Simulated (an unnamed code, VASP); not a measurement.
Hf: VASP beside the unnamed code

The input POSCAR:

```
Hf
1.0
    0.0000000000      2.2200000000      2.2200000000
    2.2200000000      0.0000000000      2.2200000000
    2.2200000000      2.2200000000      0.0000000000
Hf
1
Direct
    0.0000000000      0.0000000000      0.0000000000
```

File INCAR.step1:

```
PREC = Accurate
ENCUT = 520
EDIFF = 1E-5
ISMEAR = -1
SIGMA = 0.05
LREAL = F
LASPH = T
NELM = 100
ALGO = Normal
ISIF = 2
LWAVE = T
NBANDS = 11
GGA = PE
```

The input INCAR.step2:

```
PREC = Accurate
ENCUT = 520
EDIFF = 1E-6
ISMEAR = -1
SIGMA = 0.05
LREAL = F
LASPH = T
NELM = 100
ALGO = Normal
ISIF = 2
LWAVE = F
LCHARG = T
GGA = PS
LHFCALC = T
AEXX = 0.25
HFSCREEN = 0.207
PRECFOCK = Normal
LELF = T
LVHAR = T
NBANDS = 11
ISTART = 1
```

File KPOINTS:

```
Automatic mesh
0
Gamma
  5 5 5
```

The input input:

```
crystal:
  lattice:
    - [0.0, 2.22, 2.22]
    - [2.22, 0.0, 2.22]
    - [2.22, 2.22, 0.0]
  atoms:
    - { symbol: Hf, position: [0.0, 0.0, 0.0] }
hamiltonian:
  xc:
    exchange: hjs_pbesol
    correlation: pbesol
    exx: { coeff: 0.25, omega: 0.207 }
  pseudopotentials: { kind: paw }
kpoints:
  mp_grid: { grid: [5, 5, 5] }
  band_path:
    path:
      - [[0.0, 0.0, 0.0], [0.5, 0.0, 0.5], [0.5, 0.25, 0.75], [0.375, 0.375, 0.75], [0.0, 0.0, 0.0], [0.5, 0.5, 0.5], [0.625, 0.25, 0.625], [0.5, 0.25, 0.75], [0.5, 0.5, 0.5], [0.375, 0.375, 0.75]]
      - [[0.625, 0.25, 0.625], [0.5, 0.0, 0.5]]
    npoints: 4
scf:
  occupations: { method: fermi_dirac, width: 0.05 }
  n_extra_bands: 6
output:
  forces: true
  stress: true
  eigenvalues: true
  fatbands: false
  write_density: true
  write_potential: true
  elf: true
  volumetric_format: npy
```

Alike in both runs: functional PBEsol-based screened hybrid with a share of 0.25 of exact exchange and HFSCREEN = 0.207; k mesh 5 × 5 × 5; occupations fermi-dirac, width 0.05 eV; no spin polarisation.

```csv
,VASP,unnamed code
version,VASP 6.6.1,unnamed code
potentials or method,"VASP PAW PBE potentials, release 64 (Hf_pv)",unnamed-code PAW
plane-wave cutoff (eV),520,420
valence electrons in the cell,10,26
task,single point,band structure
```

```tsv
	VASP	unnamed code	unnamed code less VASP
gap on the k mesh at the Fermi level (eV)	none	none	-
pressure (GPa)	-1.2	0.9	+2.04
```

VASP's potentials were made for PBE, not for PBEsol-based screened hybrid. A gap of «none» marks a metal or a gap that the smearing closes. VASP's potentials hold 10 valence electrons a cell and the unnamed code's 26, so a difference there can come from the potentials and not from the codes.

The k mesh is coarse, so the values compare programs but aren't converged. Spin-orbit coupling is off throughout.

How long it took:

|  | VASP | unnamed code |
| --- | --- | --- |
| wall time | not given | 21 s |
| run on | 1 core | 2 threads |
| processor | Intel Xeon 6975P-C (Granite Rapids) | AMD EPYC 7R13 (Zen 3) |
| GPUs | none | 1 NVIDIA H100 GPU |
| launch command | `mpirun -np 1 vasp_std > vasp.out` | not recorded |

Each time is that of a single run on a host shared with other jobs, which can slow it. A time includes anything else that the run computed. The unnamed code was a development build.
